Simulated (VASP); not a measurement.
Ta: single point with PBE-based screened hybrid with 25 % exact exchange

The system is Ta.

```
Ta
1.0
     2.90037    0.00000    0.00000
    -1.45019    2.51180    0.00000
     0.00000    0.00000    5.16627
Ta
2
Direct
  0.33333 0.66667 0.25000
  0.66667 0.33333 0.75000
```

This isn't the form of Ta at room conditions, which is bcc.

| Item | Value |
| --- | --- |
| Program | VASP 6.6.1 |
| Task | single point |
| Functional | PBE-based screened hybrid with 25 % exact exchange |
| Potentials or basis | VASP PAW PBE potentials, release 64 (Ta_pv) |
| Cutoff | 520 eV |
| k mesh | 6 × 6 × 3 |
| Occupations | fermi-dirac, width 0.05 eV |
| Spin | no spin polarisation |
| Dipole correction | no |
| Grid for exact exchange (PRECFOCK) | Normal |
| Share of exact exchange | 0.25 |
| Further INCAR settings | ALGO = Normal; EDIFF = 1e-06; NBANDS = 18 |
| Screening parameter | 0.3 1/Å |

* Pressure: -4.5 GPa
* Band gap on the k mesh: zero (bands 11 and 12 overlap by 1.65 eV)

Stress tensor (GPa, compression positive):
```
-4.39  0.00  0.00
 0.00 -4.39  0.00
 0.00  0.00 -4.72
```

Levels at points of the mesh, in eV from the Fermi level:
```
           k point  band 9  band 10  band 11  band 12  band 13  band 14
(0.00, 0.00, 0.00)   -0.62    -0.47     0.86     0.86     1.51     1.51
(0.50, 0.00, 0.00)   -3.64    -0.72    -0.34     0.59     1.29     6.28
```

Wall time 18 min on 1 thread of AMD EPYC 9R45 96-Core Processor (Zen 5), on a shared host, peak memory 0.23 GiB.

Caveat: the k points lie up to 0.42 Å⁻¹ apart, too coarse for converged energies and pressures of a metal; the PAW data sets were made with another functional, which shifts forces and pressure a little; spin-orbit coupling is left out, which moves the levels of the heavy elements.
